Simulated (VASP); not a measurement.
Input of a VASP 6.6.1 run:

INCAR

```
PREC = Accurate
ENCUT = 500
EDIFF = 1E-7
ISMEAR = 0
SIGMA = 0.1
LREAL = False
LASPH = True
NELM = 120
ALGO = Normal
ISIF = 3
LWAVE = False
LCHARG = False
GGA = PE
IBRION = 2
NSW = 100
EDIFFG = -0.01
GGA_COMPAT = False
NELMIN = 4
```

The input KPOINTS:

```
Automatic mesh
0
Gamma
  10 10 10
  0.5 0.5 0.5
```

File POSCAR:

```
B
1.0
   -2.4958170228      2.4958170228      2.4958170228
    2.4958170228     -2.4958170228      2.4958170228
    2.4958170228      2.4958170228     -2.4958170228
B
8
Direct
    0.2500000000      0.2500000000      0.2500000000
    0.5000000000      0.0000000000      0.2500000000
    0.0000000000      0.2500000000      0.5000000000
    0.2500000000      0.5000000000      0.0000000000
    0.7500000000      0.7500000000      0.7500000000
    0.5000000000      0.0000000000      0.7500000000
    0.0000000000      0.7500000000      0.5000000000
    0.7500000000      0.5000000000      0.0000000000
```

Potentials or basis: VASP PAW PBE potentials, release 64 (B).

Run with:

```console
$ cat potpaw_PBE.64/B/POTCAR > POTCAR
$ mpirun -np 1 vasp_std > vasp.out
```

Task: Estimate the band gap on the k mesh.

Result: Zero (bands 12 and 13 overlap by 3.88 eV).

Final structure:
```
B
1.0
    -2.49582    2.49582    2.49582
     2.49582   -2.49582    2.49582
     2.49582    2.49582   -2.49582
B
8
Direct
  0.25000 0.25000 0.25000
  0.50000 0.00000 0.25000
  0.00000 0.25000 0.50000
  0.25000 0.50000 0.00000
  0.75000 0.75000 0.75000
  0.50000 0.00000 0.75000
  0.00000 0.75000 0.50000
  0.75000 0.50000 0.00000
```

Caveat: the relaxation stopped at its first step, so nothing moved.

Cost: the PBE cell relaxation behind this (8 atoms in its input) took 44 s of wall time on one MPI rank of Intel Xeon 8481C. The host was shared with other jobs, which can slow a run.
